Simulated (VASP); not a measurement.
A run of VASP 6.6.1 is set up as follows.

The input INCAR:

```
SYSTEM = Cs2AgMoF6
PREC = Accurate
ENCUT = 600
EDIFF = 1E-6
ISMEAR = 0
SIGMA = 0.02
LREAL = .False.
LASPH = .True.
NELM = 200
ALGO = Normal
ISIF = 2
LWAVE = .False.
LCHARG = .False.
ISPIN = 2
MAGMOM = 0 0 0 1.95 0 0 0 0 0 0
LORBIT = 11
LMAXMIX = 4
LDAU = .True.
LDAUTYPE = 2
LDAUL = -1 -1 2 -1
LDAUU = 0 0 4.38 0
LDAUJ = 0 0 0 0
LDAUPRINT = 1
GGA = PE
NBANDS = 58
GGA_COMPAT = .False.
```

Contents of KPOINTS:

```
Automatic mesh
0
Gamma
  4 4 4
  0 0 0
```

File POSCAR:

```
Cs2AgMoF6
1.0
    0.0000000000      4.5963948480      4.5963948480
    4.5963948480      0.0000000000      4.5963948480
    4.5963948480      4.5963948480      0.0000000000
Cs Ag Mo F
2 1 1 6
Direct
    0.2500000000      0.2500000000      0.2500000000
    0.7500000000      0.7500000000      0.7500000000
    0.5000000000      0.5000000000      0.5000000000
    0.0000000000      0.0000000000      0.0000000000
    0.2277243390      0.2277243390      0.7722756610
    0.2277243390      0.7722756610      0.7722756610
    0.7722756610      0.7722756610      0.2277243390
    0.2277243390      0.7722756610      0.2277243390
    0.7722756610      0.2277243390      0.7722756610
    0.7722756610      0.2277243390      0.2277243390
```

Potentials or basis: VASP PAW PBE potentials, release 64 (Cs_sv, Ag, Mo_sv, F).

Command:

```sh
$ cat potpaw_PBE.64/Cs_sv/POTCAR potpaw_PBE.64/Ag/POTCAR potpaw_PBE.64/Mo_sv/POTCAR potpaw_PBE.64/F/POTCAR > POTCAR
$ mpirun -np 1 vasp_std > vasp.out
```

Problem. Estimate the pressure.

Solution. 0.4 GPa.

Problem. What does it give for the site moments?

Solution. Cs -0.00; Ag -0.00; Mo +2.71; F +0.02 μB.

Problem. What does it give for the largest force?

Solution. 0.171 eV/Å.

Forces in eV/Å, atoms in the order of the input:
```
Cs   0.000  0.000  0.000
Cs   0.000  0.000  0.000
Ag   0.000  0.000  0.000
Mo   0.000  0.000  0.000
F    0.000  0.000  0.171
F   -0.171  0.000  0.000
F    0.000  0.000 -0.171
F    0.000  0.171  0.000
F    0.000 -0.171  0.000
F    0.171  0.000  0.000
```

Time and hardware: the PBE+U single point behind this (10 atoms in its input) took 5.9 min of wall time on one MPI rank of Intel Xeon 8481C. The host was shared, so the time is rough.
